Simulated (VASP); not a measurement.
**CoSi2: single point with PBE**

CoSi2:

```
Co Si
1.0
     0.00000    2.67800    2.67800
     2.67800    0.00000    2.67800
     2.67800    2.67800    0.00000
Co Si
1 2
Direct
  0.00000 0.00000 0.00000
  0.25000 0.25000 0.25000
  0.75000 0.75000 0.75000
```

- Program: VASP 6.6.1
- Task: single point
- Functional: PBE
- Potentials or basis: VASP PAW PBE potentials, release 64 (Co, Si)
- Cutoff: 600 eV
- k mesh: 14 × 14 × 14
- Occupations: gaussian, width 0.1 eV
- Spin: no spin polarisation

```
Pressure               : 0.1 GPa
Band gap on the k mesh : zero (an odd number of electrons rules out a gap without spin polarisation)
```

Levels at points of the mesh, in eV from the Fermi level:
| k point | band 7 | band 8 | band 9 | band 10 | band 11 | band 12 |
| --- | --- | --- | --- | --- | --- | --- |
| (0.00, 0.00, 0.00) | 0.74 | 3.40 | 3.40 | 3.40 | 3.44 | 3.44 |
| (0.50, 0.00, 0.00) | -1.64 | -0.49 | -0.49 | 2.68 | 3.40 | 3.40 |
| (0.50, 0.50, 0.00) | -1.97 | -1.92 | -1.34 | 1.56 | 2.91 | 8.54 |

Wall time 62 s on 1 thread of Intel Xeon 8481C, with other jobs on the host, peak memory 0.22 GiB.

Caveat: an odd number of electrons without spin polarisation forces a metal; a magnetic or distorted state may lie lower. Spin polarisation is off, so any magnetic state and its effect on volume and gap are missing.
